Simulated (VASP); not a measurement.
# WS2 in VASP: further runs

Runs on WS2. Level: PBE+D3(BJ). Tasks: single point.

Everything below comes from runs of VASP 6.6.1. Logs are shortened: lines on timing, memory, paths and dates and some standing lists are left out, and cuts for length are marked.

## 1. The cell of the first run

The cell holds a slab with vacuum, 6 atoms: a = 3.160 Å, b = 3.160 Å, c = 23.804 Å, α = 90.00°, β = 90.00°, γ = 120.00°.

## 2. Single point, PBE+D3(BJ)

INCAR reads:

```
ALGO = Normal
DIPOL = 0.5 0.5 0.383
EDIFF = 1E-6
ENCUT = 400
GGA = PE
GGA_COMPAT = F
IDIPOL = 3
ISIF = 2
ISMEAR = 0
IVDW = 12
LASPH = T
LCHARG = F
LDIPOL = T
LREAL = F
LWAVE = F
NBANDS = 35
NELM = 120
NELMDL = -8
PREC = Accurate
SIGMA = 0.05
```

KPOINTS reads:

```
k-points
0
Gamma
  9 9 1
```

POSCAR reads:

```
WS2
1.0
    3.1595945778      0.0000000000      0.0000000000
   -1.5797972889      2.7362891701      0.0000000000
    0.0000000000      0.0000000000     23.8037625957
W S
2 4
Direct
    0.0000000000      0.0000000000      0.2552512707
    0.6666666667     -0.6666666667      0.5111722106
    0.3333333333      0.6666666667      0.3214567977
    0.3333333333      0.6666666667      0.1890457436
    1.0000000000      0.0000000000      0.5773777377
    1.0000000000      0.0000000000      0.4449666835
```

Potentials or basis: VASP PAW PBE potentials, release 64 (W_sv, S).

Started as:

```
cat potpaw_PBE.64/W_sv/POTCAR potpaw_PBE.64/S/POTCAR > POTCAR
mpirun -np 1 vasp_std > vasp.out
```

OUTCAR:

```text
EDIFF = 1E-6
   ENCUT = 400
   GGA = PE
   ISIF = 2
   ISMEAR = 0
   IVDW = 12
   LASPH = T
   LREAL = F
   NELM = 120
   NELMDL = -8
   PREC = Accurate
 IVDW          = 12

 ion  position               nearest neighbor table
   1  0.000  0.000  0.255-   3 2.41   3 2.41   3 2.41   4 2.41   4 2.41   4 2.41
   2  0.667  0.333  0.511-   5 2.41   6 2.41   5 2.41   6 2.41   5 2.41   6 2.41
   3  0.333  0.667  0.321-   1 2.41   1 2.41   1 2.41
   4  0.333  0.667  0.189-   1 2.41   1 2.41   1 2.41
   5  0.000  0.000  0.577-   2 2.41   2 2.41   2 2.41
   6  0.000  0.000  0.445-   2 2.41   2 2.41   2 2.41

  LATTYP: Found a hexagonal cell.
 ALAT       =     3.1595945778
 C/A-ratio  =     7.5338028375

  Lattice vectors:

 A1 = (   3.1595945778,   0.0000000000,   0.0000000000)
 A2 = (  -1.5797972889,   2.7362891701,   0.0000000000)
 A3 = (   0.0000000000,   0.0000000000,  23.8037625957)

Analysis of symmetry for initial positions (statically):
=====================================================================
 Subroutine PRICEL returns:
 Original cell was already a primitive cell.

 Routine SETGRP: Setting up the symmetry group for a
 hexagonal supercell.

 Subroutine GETGRP returns: Found  6 space group operations
 (whereof  6 operations were pure point group operations)
 out of a pool of 24 trial point group operations.

The static configuration has the point symmetry C_3v.

Analysis of symmetry for dynamics (positions and initial velocities):
=====================================================================
 Subroutine PRICEL returns:
 Original cell was already a primitive cell.

 Routine SETGRP: Setting up the symmetry group for a
 hexagonal supercell.

 Subroutine GETGRP returns: Found  6 space group operations
 (whereof  6 operations were pure point group operations)
 out of a pool of 24 trial point group operations.

The dynamic configuration has the point symmetry C_3v.

 Subroutine INISYM returns: Found  6 space group operations
 (whereof  6 operations are pure point group operations),
 and found     1 'primitive' translations

----------------------------------------------------------------------------------------

                                     Primitive cell

  volume of cell :     205.7970

  direct lattice vectors                    reciprocal lattice vectors
     3.159594578  0.000000000  0.000000000     0.316496302  0.182729225  0.000000000
    -1.579797289  2.736289170  0.000000000     0.000000000  0.365458450  0.000000000
     0.000000000  0.000000000 23.803762596     0.000000000  0.000000000  0.042010165

  length of vectors
     3.159594578  3.159594578 23.803762596     0.365458450  0.365458450  0.042010165

  position of ions in fractional coordinates (direct lattice)
     0.000000000  0.000000000  0.255251271
     0.666666667  0.333333333  0.511172211
     0.333333333  0.666666667  0.321456798
     0.333333333  0.666666667  0.189045744
     0.000000000  0.000000000  0.577377738
     0.000000000  0.000000000  0.444966683

  ion indices of the primitive-cell ions
   primitive index   ion index
                 1           1
                 2           2
                 3           3
                 4           4
                 5           5
                 6           6

----------------------------------------------------------------------------------------

 KPOINTS: k-points

Automatic generation of k-mesh.
 Grid dimensions read from file:
 generate k-points for:    9    9    1

 Generating k-lattice:

  Cartesian coordinates                     Fractional coordinates (reciprocal lattice)
     0.035166256  0.020303247  0.000000000     0.111111111  0.000000000  0.000000000
     0.000000000  0.040606494  0.000000000     0.000000000  0.111111111  0.000000000
     0.000000000  0.000000000  0.042010165     0.000000000  0.000000000  1.000000000

  Length of vectors
     0.040606494  0.040606494  0.042010165

  Shift w.r.t. Gamma in fractional coordinates (k-lattice)
     0.000000000  0.000000000  0.000000000

 Subroutine IBZKPT returns following result:
 ===========================================

 Found     12 irreducible k-points:

 Following reciprocal coordinates:
            Coordinates               Weight
  0.000000  0.000000  0.000000      1.000000
  0.111111  0.000000  0.000000      6.000000
  0.222222  0.000000  0.000000      6.000000
  0.333333  0.000000  0.000000      6.000000
  0.444444  0.000000  0.000000      6.000000
  0.111111  0.111111  0.000000      6.000000
  0.222222  0.111111  0.000000     12.000000
  0.333333  0.111111  0.000000     12.000000
  0.444444  0.111111  0.000000      6.000000
  0.222222  0.222222  0.000000      6.000000
  0.333333  0.222222  0.000000     12.000000
  0.333333  0.333333  0.000000      2.000000
   k-points           NKPTS =     12   k-points in BZ     NKDIM =     12   number of bands    NBANDS=     35
   number of dos      NEDOS =    301   number of ions     NIONS =      6
   total plane-waves  NPLWV =  92160
   dimension x,y,z NGX =    24 NGY =   24 NGZ =  160
   dimension x,y,z NGXF=    48 NGYF=   48 NGZF=  320
   ions per type =               2   4
   NGX,Y,Z   is equivalent  to a cutoff of  12.63, 12.63, 11.17 a.u.
   NGXF,Y,Z  is equivalent  to a cutoff of  25.26, 25.26, 22.35 a.u.
 SYSTEM =  unknown system
   PREC   = accura    normal or accurate (medium, high low for compatibility)
   ISTART =      0    job   : 0-new  1-cont  2-samecut
   ICHARG =      2    charge: 1-file 2-atom 10-const
   ISPIN  =      1    spin polarized calculation?
   LNONCOLLINEAR =      F non collinear calculations
   LSORBIT =      F    spin-orbit coupling
   LASPH  =      T    aspherical Exc in radial PAW
   ENCUT  =  400.0 eV  29.40 Ry    5.42 a.u.   5.15  5.15 38.82*2*pi/ulx,y,z
   NELM   =    120;   NELMIN=  2; NELMDL= -8     # of ELM steps
   EDIFF  = 0.1E-05   stopping-criterion for ELM
   LREAL  =      F    real-space projection
   EDIFFG = 0.1E-04   stopping-criterion for IOM
   NSW    =      0    number of steps for IOM
   IBRION =     -1    ionic relax: 0-MD 1-quasi-New 2-CG
   NFREE  =      0    steps in history (QN), initial steepest desc. (CG)
   ISIF   =      2    stress and relaxation
   ISYM   =      2    0-nonsym 1-usesym 2-fastsym
   POTIM  = 0.5000    time-step for ionic-motion
   TEBEG  =    0.0;   TEEND  =   0.0 temperature during run
   PSTRESS=    0.0 pullay stress
   NELECT =      52.0000    total number of electrons
   NUPDOWN=      -1.0000    fix difference up-down
   EMIN   =  10.00;   EMAX   =-10.00  energy-range for DOS
   EFERMI =   0.00;   METHOD = LEGACY
   ISMEAR =     0;   SIGMA  =   0.05  broadening in eV -4-tet -1-fermi 0-gaus
   EFERMI_NEDOS =   21; number of points for ismear=-14 and -15
   IALGO  =     38    algorithm
   IMIX   =      4    mixing-type and parameters
     AMIX     =   0.40;   BMIX     =  1.00
     AMIX_MAG =   1.60;   BMIX_MAG =  1.00
  volume/ion in A,a.u.               =      34.30       231.46
  Fermi-wavevector in a.u.,A,eV,Ry     =   1.034974  1.955818 14.574181  1.071172
  Thomas-Fermi vector in A             =   2.169295
   LORBIT       =      0    0 simple, 1 ext, 2 COOP (PROOUT), +10 PAW based schemes
   GGA     = PE    functional components
   LHFCALC =     F    Hartree Fock is set to
   AEXX    =    0.0000 exact exchange contribution
   IVDW    =    12    specifies the selected vdW correction
   LEPSILON=     F    determine dielectric tensor
   LRPA    =     F    only Hartree local field effects (RPA)
 non-spin polarized calculation
 Gauss-broadening in eV      SIGMA  =   0.05
  energy-cutoff  :      400.00
  volume of cell :      205.80
 maximum number of plane-waves:      3765
 NGX is ok and might be reduce to    24
   NGX = 11   NGY = 11   NGZ = 77

 dipolmoment           0.000000      0.000000     -0.000002 electrons x Angstroem

 number of electron      51.9999996 magnetization

 dipolmoment           0.000000      0.000000      0.003575 electrons x Angstroem

 Free energy of the ion-electron system (eV)
  ---------------------------------------------------
  ext. energy  EPLUGINS =         0.00000000
  ---------------------------------------------------
  free energy    TOTEN  =       -47.26460656 eV

  energy without entropy =      -47.26460656  energy(sigma->0) =      -47.26460656

 E-fermi :   1.6084     XC(G=0):  -6.0933

 val. band max:        1.2264594620   @ k =   0.0000   0.0000   0.0000
 cond. band min:       2.6984998635   @ k =   0.3333   0.3333   0.0000
 fundamental gap:      1.4720404015
 Fermi energy:         1.6083996196

 k-point     1 :       0.0000    0.0000    0.0000
  band No.  band energies     occupation
      1     -73.2283      2.00000
      2     -73.1560      2.00000
      3     -37.4805      2.00000
      4     -37.4080      2.00000
      5     -37.3051      2.00000
      6     -37.3051      2.00000
[... 27 lines left out ...]
     34       3.9238      0.00000
     35       5.8696      0.00000

 k-point     2 :       0.1111    0.0000    0.0000
  band No.  band energies     occupation
      1     -73.2261      2.00000
      2     -73.1538      2.00000
      3     -37.4728      2.00000
      4     -37.4003      2.00000
      5     -37.3478      2.00000
      6     -37.3150      2.00000
[... 27 lines left out ...]
     34       4.1575      0.00000
     35       6.2264      0.00000

 k-point     3 :       0.2222    0.0000    0.0000
  band No.  band energies     occupation
      1     -73.2206      2.00000
      2     -73.1483      2.00000
      3     -37.4548      2.00000
      4     -37.4532      2.00000
      5     -37.3827      2.00000
      6     -37.3808      2.00000
[... 27 lines left out ...]
     34       4.8704      0.00000
     35       6.9339      0.00000
[... 267 lines left out ...]
 k-point    11 :       0.3333    0.2222    0.0000
  band No.  band energies     occupation
      1     -73.2085      2.00000
      2     -73.1362      2.00000
      3     -37.6082      2.00000
      4     -37.5362      2.00000
      5     -37.4735      2.00000
      6     -37.4099      2.00000
[... 27 lines left out ...]
     34       6.0907      0.00000
     35       6.9970      0.00000

 k-point    12 :       0.3333    0.3333    0.0000
  band No.  band energies     occupation
      1     -73.2074      2.00000
      2     -73.1351      2.00000
      3     -37.5711      2.00000
      4     -37.5367      2.00000
      5     -37.4990      2.00000
      6     -37.4647      2.00000
[... 27 lines left out ...]
     34       6.4169      0.00000
     35       7.1734      0.00000

------------------------ aborting loop because EDIFF is reached ----------------------------------------

 vacuum level on the upper side and lower side of the slab       (xc-potential included)        -0.145        -0.221

 Edisp (eV)   -2.21468

 E8    (eV) :    -0.9619

  FORCE on cell =-STRESS in cart. coord.  units (eV):
  Direction    XX          YY          ZZ          XY          YZ          ZX
  --------------------------------------------------------------------------------------
  -------------------------------------------------------------------------------------
  Total      -0.18176    -0.18176    -0.29632    -0.00000     0.00000     0.00000
  in kB      -1.41505    -1.41505    -2.30691    -0.00000     0.00000     0.00000
  external pressure =       -1.71 kB  Pullay stress =        0.00 kB

 VOLUME and BASIS-vectors are now :
 -----------------------------------------------------------------------------
  energy-cutoff  :      400.00
  volume of cell :      205.80
      direct lattice vectors                 reciprocal lattice vectors
     3.159594578  0.000000000  0.000000000     0.316496302  0.182729225  0.000000000
    -1.579797289  2.736289170  0.000000000     0.000000000  0.365458450  0.000000000
     0.000000000  0.000000000 23.803762596     0.000000000  0.000000000  0.042010165

 POSITION                                       TOTAL-FORCE (eV/Angst)
 -----------------------------------------------------------------------------------
      0.00000      0.00000      6.07594         0.000000      0.000000      0.039141
      1.57980      0.91210     12.16782        -0.000000      0.000000     -0.062513
     -0.00000      1.82419      7.65188         0.000000     -0.000000     -0.037592
     -0.00000      1.82419      4.50000         0.000000     -0.000000      0.008484
      0.00000      0.00000     13.74376         0.000000     -0.000000     -0.001513
      0.00000      0.00000     10.59188         0.000000     -0.000000      0.053993
 -----------------------------------------------------------------------------------
    total drift:                               -0.000000      0.000000     -0.000362

  FREE ENERGIE OF THE ION-ELECTRON SYSTEM (eV)
  ---------------------------------------------------
  free  energy   TOTEN  =       -49.4792824797 eV

  energy  without entropy=      -49.4792824797  energy(sigma->0) =      -49.47928248

 vacuum level on the upper side and lower side of the slab         6.377         6.299
```

It took 51 s on 1 thread of Intel Xeon Platinum 8559C (Emerald Rapids), shared host; peak memory 0.3 GiB.

What came out:

| Property | Result |
| --- | --- |
| Free energy | -49.4793 eV |
| Largest force | 0.063 eV/Å |
| Band gap on the k mesh | 1.47 eV, indirect (least direct gap 1.84 eV) |
| Dispersion energy per atom | -0.369 eV |

Forces in eV/Å, atoms in the order of the input:
```
W    0.000  0.000  0.039
W    0.000  0.000 -0.063
S    0.000  0.000 -0.038
S    0.000  0.000  0.008
S    0.000  0.000 -0.002
S    0.000  0.000  0.054
```

Caveat: spin-orbit coupling is left out, which moves the levels of the heavy elements.

## 3. Single point, PBE+D3(BJ)

INCAR reads:

```
PREC     = Accurate       # precision mode
ENCUT    = 400            # plane-wave cutoff, eV
EDIFF    = 1E-6           # SCF threshold, eV
ISMEAR   = 0              # smearing method
SIGMA    = 0.05           # smearing width, eV
LREAL    = False          # projectors in reciprocal space
LASPH    = True           # aspherical terms in the spheres
NELM     = 120            # most SCF steps
ALGO     = Normal         # electronic algorithm
ISIF     = 2              # what is computed and relaxed
LWAVE    = False          # write WAVECAR
LCHARG   = True           # write CHGCAR
LDIPOL   = True         
IDIPOL   = 3            
DIPOL    = 0.5 0.5 0.394
GGA      = PE             # functional
IVDW     = 12             # dispersion correction
LELF     = True           # ELF
LVHAR    = True         
LVACPOTAV= True         
NBANDS   = 35             # bands
GGA_COMPAT= False        
NELMDL   = -8
```

KPOINTS reads:

```
regular mesh
0
Gamma
  9 9 1
```

POSCAR reads:

```
WS2
1.0
    3.1595945778      0.0000000000      0.0000000000
   -1.5797972889      2.7362891701      0.0000000000
    0.0000000000      0.0000000000     23.8037625957
W S
2 4
Direct
    0.0000000000      0.0000000000      0.2552512707
    0.6666666667     -0.6666666667      0.5330174965
    0.3333333333      0.6666666667      0.3214567977
    0.3333333333      0.6666666667      0.1890457436
    1.0000000000      0.0000000000      0.5992230236
    1.0000000000      0.0000000000      0.4668119695
```

Potentials or basis: VASP PAW PBE potentials, release 64 (W_sv, S).

Started as:

```
cat potpaw_PBE.64/W_sv/POTCAR potpaw_PBE.64/S/POTCAR > POTCAR
mpirun -np 1 vasp_std > vasp.out
```

Run time: 56 s. Hardware: 1 thread of Intel Xeon Platinum 8559C (Emerald Rapids), shared host; peak memory 0.3 GiB.

Results (log left out):

```yaml
Free_energy: -49.4348 eV
Largest_force: 0.073 eV/Å
Band_gap_on_the_k_mesh: 1.75 eV, indirect (least direct gap 1.90 eV)
Dispersion_energy_per_atom: -0.352 eV
```

Forces on the atoms (eV/Å):
```
W    0.000  0.000  0.047
W    0.000  0.000 -0.052
S    0.000  0.000  0.073
S    0.000  0.000  0.003
S    0.000  0.000 -0.002
S    0.000  0.000 -0.070
```

Levels at points of the mesh, in eV from the valence-band top:
```
           k point  band 23  band 24  band 25  band 26  band 27  band 28  band 29  band 30
(0.00, 0.00, 0.00)    -1.72    -1.72    -0.46     0.00     2.76     2.76     2.79     2.79
```

Caveat: spin-orbit coupling is left out, which moves the levels of the heavy elements.

## 4. Single point, PBE+D3(BJ)

INCAR reads:

```
SYSTEM = WS2
ALGO = Normal
DIPOL = 0.5 0.5 0.408
EDIFF = 1E-6
ENCUT = 400
GGA = PE
GGA_COMPAT = .FALSE.
IDIPOL = 3
ISIF = 2
ISMEAR = 0
IVDW = 12
LASPH = .TRUE.
LCHARG = .FALSE.
LDIPOL = .TRUE.
LREAL = .FALSE.
LWAVE = .FALSE.
NBANDS = 35
NELM = 120
NELMDL = -8
PREC = Accurate
SIGMA = 0.05
```

KPOINTS reads:

```
k-points
0
G
  9 9 1
  0 0 0
```

POSCAR reads:

```
WS2
1.0
    3.1595945778      0.0000000000      0.0000000000
   -1.5797972889      2.7362891701      0.0000000000
    0.0000000000      0.0000000000     23.8037625957
W S
2 4
Direct
    0.0000000000      0.0000000000      0.2552512707
    0.6666666667     -0.6666666667      0.5615844089
    0.3333333333      0.6666666667      0.3214567977
    0.3333333333      0.6666666667      0.1890457436
    1.0000000000      0.0000000000      0.6277899360
    1.0000000000      0.0000000000      0.4953788818
```

Started as:

```
cat potpaw_PBE.64/W_sv/POTCAR potpaw_PBE.64/S/POTCAR > POTCAR
mpirun -np 1 vasp_std > vasp.out
```

It took 66 s on 1 thread of Intel Xeon Platinum 8559C (Emerald Rapids), shared host; peak memory 0.3 GiB.

The run converged. Its results:

- Free energy: -49.3537 eV
- Largest force: 0.071 eV/Å
- Band gap on the k mesh: 1.92 eV, direct
- Dispersion energy per atom: -0.336 eV

Forces in eV/Å, atoms in the order of the input:
```
W    0.000  0.000  0.033
W    0.000  0.000 -0.034
S    0.000  0.000  0.071
S    0.000  0.000  0.000
S    0.000  0.000  0.000
S    0.000  0.000 -0.071
```

Levels at points of the mesh, in eV from the valence-band top:
```csv
k point,band 22,band 23,band 24,band 25,band 26,band 27,band 28,band 29,band 30,band 31
"(0.00, 0.00, 0.00)",-1.57,-1.57,-1.57,-0.25,0.00,2.93,2.93,2.94,2.94,3.06
```

Caveat: spin-orbit coupling is left out, which moves the levels of the heavy elements.

[end of part 1 of 2]
